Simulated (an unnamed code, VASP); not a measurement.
# One calculation of ReB3, two programs

```
Re B
1.0
     2.68627    0.00000    0.00000
     0.00000    2.68627    0.00000
     0.00000    0.00000    5.44402
Re B
1 3
Direct
  0.50000 0.50000 0.50000
  0.00000 0.00000 0.74742
  0.00000 0.00000 0.25258
  0.50000 0.50000 0.00000
```

Change from the starting cell: species swapped into the MnFe3 type (P4/mmm, No. 123).

Alike in both runs: task relaxation of cell and atoms; functional PBE; k mesh 6 × 6 × 4; occupations gaussian, width 0.1 eV; no spin polarisation.

|  | VASP | unnamed code |
| --- | --- | --- |
| version | VASP 6.6.1 | unnamed code |
| potentials or method | VASP PAW PBE potentials, release 64 (Re, B) | scalar-relativistic, plane waves, PAW |
| plane-wave cutoff (eV) | 600 | 420 |
| valence electrons in the cell | 16 | 24 |

The unnamed code gave:

| Item | Value |
| --- | --- |
| gap on the k mesh at the Fermi level, each at its own relaxed structure (eV) | none |
| relaxed volume (Å³/atom) | 8.45 |
| relaxed length of the cell vector where the two differ most in proportion (Å) | 4.269 |

Problem. Estimate VASP's values.

Solution. gap on the k mesh at the Fermi level, each at its own relaxed structure (eV): none; relaxed volume (Å³/atom): 8.48; relaxed length of the cell vector where the two differ most in proportion (Å): 4.276.

A gap of «none» marks a metal or a gap that the smearing closes. VASP's potentials hold 16 valence electrons a cell and the unnamed code's 24, so a difference there can come from the potentials and not from the codes.

The k mesh is coarse, so the values compare programs but aren't converged. Neither program's run includes spin-orbit coupling.

Time and hardware:

|  | VASP | unnamed code |
| --- | --- | --- |
| wall time | not given | 47 s |
| run on | 1 core | 1 thread |
| processor | Intel Xeon Platinum 8375C (Ice Lake) | Intel Xeon at 2.5 GHz (Skylake/Cascade Lake) |
| launch command | `mpirun -np 1 vasp_std > vasp.out` | `dft run input.yaml --threads 1 --pin off --max-ram 2560MiB --backend cpu --events-out ev --progress --plain --runs-dir out` |

Each run was timed once on a host shared with other jobs, which can slow it. The unnamed code's time covers its whole relaxation, of 12 steps. The unnamed code was a development build.
